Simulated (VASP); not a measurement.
# KVF3 (Pm-3m) in VASP: single point with LDA+U

Aim: the single point of KVF3 with LDA+U.

Everything below comes from runs of VASP 6.6.1. Logs are shortened: lines on timing, memory, paths and dates and some standing lists are left out, and cuts for length are marked.

## (1) The cell of the first run

Symmetry: Pm-3m, No. 221, cubic system. The conventional cell has a = 4.131 Å, b = 4.131 Å, c = 4.131 Å, α = 90.00°, β = 90.00°, γ = 90.00°. Within 3.8 Å of K (site symmetry m-3m) lie 12 F at 2.92 Å and 8 V at 3.58 Å. Within 2.7 Å of V (site symmetry m-3m) lie 6 F at 2.07 Å. F (site symmetry 4/mmm) has 2 V at 2.07 Å within 2.7 Å.

## (2) Single point, LDA+U

INCAR

```
PREC = Accurate ; ENCUT = 520
EDIFF = 1E-6 ; ISMEAR = 0
SIGMA = 0.05 ; LREAL = F
LASPH = T ; NELM = 150
ALGO = Normal ; ISIF = 2
LWAVE = F ; LCHARG = T
LMAXMIX = 4 ; LDAU = T
LDAUTYPE = 2 ; LDAUL = -1 2 -1
LDAUU = 0 3 0 ; LDAUJ = 0 0 0
LDAUPRINT = 1 ; GGA = CA
LELF = T ; LVHAR = T
NBANDS = 30
```

KPOINTS

```
Automatic mesh
0
Gamma
  5 5 5
```

POSCAR

```
KVF3
1.0
    4.1310003900      0.0000000000      0.0000000000
    0.0000000000      4.1310003900      0.0000000000
    0.0000000000      0.0000000000      4.1310003900
K V F
1 1 3
Direct
    0.0000000000      0.0000000000      0.0000000000
    0.5000000000      0.5000000000      0.5000000000
    0.5000000000      0.5000000000      0.0000000000
    0.0000000000      0.5000000000      0.5000000000
    0.5000000000      0.0000000000      0.5000000000
```

Potentials or basis: VASP PAW LDA potentials, release 64 (K_sv, V_sv, F).

Launch:

```
$ cat potpaw_LDA.64/K_sv/POTCAR potpaw_LDA.64/V_sv/POTCAR potpaw_LDA.64/F/POTCAR > POTCAR
$ mpirun -np 1 vasp_std > vasp.out
```

OUTCAR:

```text
PREC = Accurate
   ENCUT = 520
   EDIFF = 1E-6
   ISMEAR = 0
   LREAL = F
   LASPH = T
   NELM = 150
   ISIF = 2
   GGA = CA

 ion  position               nearest neighbor table
   1  0.000  0.000  0.000-
   2  0.500  0.500  0.500-   3 2.07   4 2.07   5 2.07   3 2.07   5 2.07   4 2.07
   3  0.500  0.500  0.000-   2 2.07   2 2.07
   4  0.000  0.500  0.500-   2 2.07   2 2.07
   5  0.500  0.000  0.500-   2 2.07   2 2.07

  LATTYP: Found a simple cubic cell.
 ALAT       =     4.1310003900

  Lattice vectors:

 A1 = (   4.1310003900,   0.0000000000,   0.0000000000)
 A2 = (   0.0000000000,   4.1310003900,   0.0000000000)
 A3 = (   0.0000000000,   0.0000000000,   4.1310003900)

Analysis of symmetry for initial positions (statically):
=====================================================================
 Subroutine PRICEL returns:
 Original cell was already a primitive cell.

 Routine SETGRP: Setting up the symmetry group for a
 simple cubic supercell.

 Subroutine GETGRP returns: Found 48 space group operations
 (whereof 48 operations were pure point group operations)
 out of a pool of 48 trial point group operations.

The static configuration has the point symmetry O_h .

Analysis of symmetry for dynamics (positions and initial velocities):
=====================================================================
 Subroutine PRICEL returns:
 Original cell was already a primitive cell.

 Routine SETGRP: Setting up the symmetry group for a
 simple cubic supercell.

 Subroutine GETGRP returns: Found 48 space group operations
 (whereof 48 operations were pure point group operations)
 out of a pool of 48 trial point group operations.

The dynamic configuration has the point symmetry O_h .

 Subroutine INISYM returns: Found 48 space group operations
 (whereof 48 operations are pure point group operations),
 and found     1 'primitive' translations

----------------------------------------------------------------------------------------

                                     Primitive cell

  volume of cell :      70.4962

  direct lattice vectors                    reciprocal lattice vectors
     4.131000390  0.000000000  0.000000000     0.242072115  0.000000000  0.000000000
     0.000000000  4.131000390  0.000000000     0.000000000  0.242072115  0.000000000
     0.000000000  0.000000000  4.131000390     0.000000000  0.000000000  0.242072115

  length of vectors
     4.131000390  4.131000390  4.131000390     0.242072115  0.242072115  0.242072115

  position of ions in fractional coordinates (direct lattice)
     0.000000000  0.000000000  0.000000000
     0.500000000  0.500000000  0.500000000
     0.500000000  0.500000000  0.000000000
     0.000000000  0.500000000  0.500000000
     0.500000000  0.000000000  0.500000000

  ion indices of the primitive-cell ions
   primitive index   ion index
                 1           1
                 2           2
                 3           3
                 4           4
                 5           5

----------------------------------------------------------------------------------------

 KPOINTS: Automatic mesh

Automatic generation of k-mesh.
 Grid dimensions read from file:
[... 32 lines left out ...]
   k-points           NKPTS =     10   k-points in BZ     NKDIM =     10   number of bands    NBANDS=     30
   number of dos      NEDOS =    301   number of ions     NIONS =      5
   total plane-waves  NPLWV =  32768
   dimension x,y,z NGX =    32 NGY =   32 NGZ =   32
   dimension x,y,z NGXF=    64 NGYF=   64 NGZF=   64
   ions per type =               1   1   3
   NGX,Y,Z   is equivalent  to a cutoff of  12.88, 12.88, 12.88 a.u.
   NGXF,Y,Z  is equivalent  to a cutoff of  25.76, 25.76, 25.76 a.u.
 SYSTEM =  unknown system
   PREC   = accura    normal or accurate (medium, high low for compatibility)
   ISTART =      0    job   : 0-new  1-cont  2-samecut
   ICHARG =      2    charge: 1-file 2-atom 10-const
   ISPIN  =      1    spin polarized calculation?
   LNONCOLLINEAR =      F non collinear calculations
   LSORBIT =      F    spin-orbit coupling
   LASPH  =      T    aspherical Exc in radial PAW
   ENCUT  =  520.0 eV  38.22 Ry    6.18 a.u.   7.68  7.68  7.68*2*pi/ulx,y,z
   NELM   =    150;   NELMIN=  2; NELMDL= -5     # of ELM steps
   EDIFF  = 0.1E-05   stopping-criterion for ELM
   LREAL  =      F    real-space projection
   EDIFFG = 0.1E-04   stopping-criterion for IOM
   NSW    =      0    number of steps for IOM
   IBRION =     -1    ionic relax: 0-MD 1-quasi-New 2-CG
   NFREE  =      0    steps in history (QN), initial steepest desc. (CG)
   ISIF   =      2    stress and relaxation
   ISYM   =      2    0-nonsym 1-usesym 2-fastsym
   POTIM  = 0.5000    time-step for ionic-motion
   TEBEG  =    0.0;   TEEND  =   0.0 temperature during run
   PSTRESS=    0.0 pullay stress
   NELECT =      43.0000    total number of electrons
   NUPDOWN=      -1.0000    fix difference up-down
   EMIN   =  10.00;   EMAX   =-10.00  energy-range for DOS
   EFERMI =   0.00;   METHOD = LEGACY
   ISMEAR =     0;   SIGMA  =   0.05  broadening in eV -4-tet -1-fermi 0-gaus
   EFERMI_NEDOS =   21; number of points for ismear=-14 and -15
   IALGO  =     38    algorithm
   IMIX   =      4    mixing-type and parameters
     AMIX     =   0.40;   BMIX     =  1.00
     AMIX_MAG =   1.60;   BMIX_MAG =  1.00
  volume/ion in A,a.u.               =      14.10        95.15
  Fermi-wavevector in a.u.,A,eV,Ry     =   1.388382  2.623662 26.226665  1.927606
  Thomas-Fermi vector in A             =   2.512514
   LORBIT       =      0    0 simple, 1 ext, 2 COOP (PROOUT), +10 PAW based schemes
 LDA+U is selected, type is set to LDAUTYPE =  2
   angular momentum for each species LDAUL =    -1    2   -1
   U (eV)           for each species LDAUU =   0.0  3.0  0.0
   J (eV)           for each species LDAUJ =   0.0  0.0  0.0
   GGA     = CA    functional components
   LHFCALC =     F    Hartree Fock is set to
   AEXX    =    0.0000 exact exchange contribution
   IVDW    =     0    specifies the selected vdW correction
   LEPSILON=     F    determine dielectric tensor
   LRPA    =     F    only Hartree local field effects (RPA)
 non-spin polarized calculation
 Gauss-broadening in eV      SIGMA  =   0.05
  energy-cutoff  :      520.00
  volume of cell :       70.50
 maximum number of plane-waves:      1912
 NGX is ok and might be reduce to    32
   NGX = 15   NGY = 15   NGZ = 15

atom =   2  type =  2  l = 2

 onsite density matrix

spin component  1

  0.4558 -0.0000 -0.0000  0.0000  0.0000
 -0.0000  0.4558  0.0000  0.0000  0.0000
 -0.0000  0.0000  0.0958  0.0000  0.0000
  0.0000  0.0000  0.0000  0.4558 -0.0000
  0.0000  0.0000  0.0000 -0.0000  0.0958

spin component  2

  0.4558 -0.0000 -0.0000  0.0000  0.0000
 -0.0000  0.4558  0.0000  0.0000  0.0000
 -0.0000  0.0000  0.0958  0.0000  0.0000
  0.0000  0.0000  0.0000  0.4558 -0.0000
  0.0000  0.0000  0.0000 -0.0000  0.0958

 occupancies and eigenvectors

  o =  0.0958  v =  0.0000 -0.0000  0.0099 -0.0000 -1.0000  0.0000  0.0000  0.0000  0.0000  0.0000      0.0000  0.0000  0.0000  0.0000  0.0000  0.0000  0.0000  0.0000  0.0000  0.0000
  o =  0.0958  v =  0.0000  0.0000  0.0000  0.0000  0.0000  0.0000 -0.0000  0.0099 -0.0000 -1.0000      0.0000  0.0000  0.0000  0.0000  0.0000  0.0000  0.0000  0.0000  0.0000  0.0000
  o =  0.0958  v =  0.0000  0.0000  0.0000  0.0000  0.0000  0.0000  0.0000 -1.0000 -0.0000 -0.0099      0.0000  0.0000  0.0000  0.0000  0.0000  0.0000  0.0000  0.0000  0.0000  0.0000
  o =  0.0958  v =  0.0000  0.0000 -1.0000 -0.0000 -0.0099  0.0000  0.0000  0.0000  0.0000  0.0000      0.0000  0.0000  0.0000  0.0000  0.0000  0.0000  0.0000  0.0000  0.0000  0.0000
  o =  0.4558  v =  0.0000  0.8660  0.0000 -0.5001  0.0000  0.0000  0.0000  0.0000  0.0000  0.0000      0.0000  0.0000  0.0000  0.0000  0.0000  0.0000  0.0000  0.0000  0.0000  0.0000
  o =  0.4558  v =  0.0000  0.0000  0.0000  0.0000  0.0000  0.0000  0.8660  0.0000 -0.5001  0.0000      0.0000  0.0000  0.0000  0.0000  0.0000  0.0000  0.0000  0.0000  0.0000  0.0000
  o =  0.4558  v =  0.0000  0.0000  0.0000  0.0000  0.0000  0.0000  0.5001 -0.0000  0.8660  0.0000      0.0000  0.0000  0.0000  0.0000  0.0000  0.0000  0.0000  0.0000  0.0000  0.0000
  o =  0.4558  v =  0.0000  0.5001 -0.0000  0.8660  0.0000  0.0000  0.0000  0.0000  0.0000  0.0000      0.0000  0.0000  0.0000  0.0000  0.0000  0.0000  0.0000  0.0000  0.0000  0.0000
  o =  0.4558  v =  1.0000  0.0000  0.0000  0.0000  0.0000  0.0000  0.0000  0.0000  0.0000  0.0000      0.0000  0.0000  0.0000  0.0000  0.0000  0.0000  0.0000  0.0000  0.0000  0.0000
  o =  0.4558  v =  0.0000  0.0000  0.0000  0.0000  0.0000  1.0000  0.0000  0.0000  0.0000  0.0000      0.0000  0.0000  0.0000  0.0000  0.0000  0.0000  0.0000  0.0000  0.0000  0.0000

 number of electron      43.0000019 magnetization

 Free energy of the ion-electron system (eV)
  ---------------------------------------------------
  ext. energy  EPLUGINS =         0.00000000
  ---------------------------------------------------
  free energy    TOTEN  =       -27.13571155 eV

  energy without entropy =      -27.12857762  energy(sigma->0) =      -27.13214459

 E-fermi :   4.8132     XC(G=0): -10.4418

 val. band max:        4.7779621889   @ k =   0.4000   0.4000   0.0000
 cond. band min:       4.9177335359   @ k =   0.4000   0.2000   0.2000
 fundamental gap:      0.1397713470
 Fermi energy:         4.8132451271

 k-point     1 :       0.0000    0.0000    0.0000
  band No.  band energies     occupation
      1     -59.6484      2.00000
      2     -33.9870      2.00000
      3     -33.9870      2.00000
      4     -33.9870      2.00000
      5     -26.8829      2.00000
      6     -21.2415      2.00000
[... 319 lines left out ...]
     29      10.8694      0.00000
     30      11.3014      0.00000

------------------------ aborting loop because EDIFF is reached ----------------------------------------

  FORCE on cell =-STRESS in cart. coord.  units (eV):
  Direction    XX          YY          ZZ          XY          YZ          ZX
  --------------------------------------------------------------------------------------
  -------------------------------------------------------------------------------------
  Total       -3.4861913     -3.4861913     -3.4861913      0.0000000     -0.0000000      0.0000000
  in kB      -79.2311736    -79.2311736    -79.2311736      0.0000000     -0.0000000      0.0000000
  external PRESSURE =     -79.2311736 kB  Pullay stress =       0.0000000 kB

 VOLUME and BASIS-vectors are now :
 -----------------------------------------------------------------------------
  energy-cutoff  :      520.00
  volume of cell :       70.50
      direct lattice vectors                 reciprocal lattice vectors
     4.131000390  0.000000000  0.000000000     0.242072115  0.000000000  0.000000000
     0.000000000  4.131000390  0.000000000     0.000000000  0.242072115  0.000000000
     0.000000000  0.000000000  4.131000390     0.000000000  0.000000000  0.242072115

 POSITION                                       TOTAL-FORCE (eV/Angst)
 -----------------------------------------------------------------------------------
      0.00000      0.00000      0.00000         0.000000      0.000000      0.000000
      2.06550      2.06550      2.06550         0.000000      0.000000      0.000000
      2.06550      2.06550      0.00000         0.000000      0.000000      0.000000
      0.00000      2.06550      2.06550         0.000000      0.000000      0.000000
      2.06550      0.00000      2.06550         0.000000      0.000000      0.000000
 -----------------------------------------------------------------------------------
    total drift:                                0.000000     -0.000000     -0.000000

  FREE ENERGIE OF THE ION-ELECTRON SYSTEM (eV)
  ---------------------------------------------------
  free  energy   TOTEN  =       -27.1357115535 eV

  energy  without entropy=      -27.1285776224  energy(sigma->0) =      -27.13214459
```

Run time: 9.3 s. Hardware: 1 thread of Intel Xeon Platinum 8488C (Sapphire Rapids), shared host; peak memory 0.16 GiB.

Results:

| Item | Value |
| --- | --- |
| Free energy | -27.1357 eV |
| Pressure | -7.9 GPa |

Levels at points of the mesh, in eV from the Fermi level:
| k point | band 19 | band 20 | band 21 | band 22 | band 23 | band 24 | band 25 | band 26 |
| --- | --- | --- | --- | --- | --- | --- | --- | --- |
| (0.00, 0.00, 0.00) | -6.99 | -6.99 | -0.69 | -0.69 | -0.69 | 0.22 | 1.41 | 1.41 |

Eigenvalues of the final occupation matrices:
| site | spin | trace | eigenvalues |
| --- | --- | --- | --- |
| site 2 d | 1 | 1.56 | 0.10 0.10 0.46 0.46 0.46 |
| site 2 d | 2 | 1.56 | 0.10 0.10 0.46 0.46 0.46 |

Caveat: an odd number of electrons without spin polarisation forces a metal; a magnetic or distorted state may lie lower; the run has no spin polarisation; U without spin polarisation on a metal has little footing.
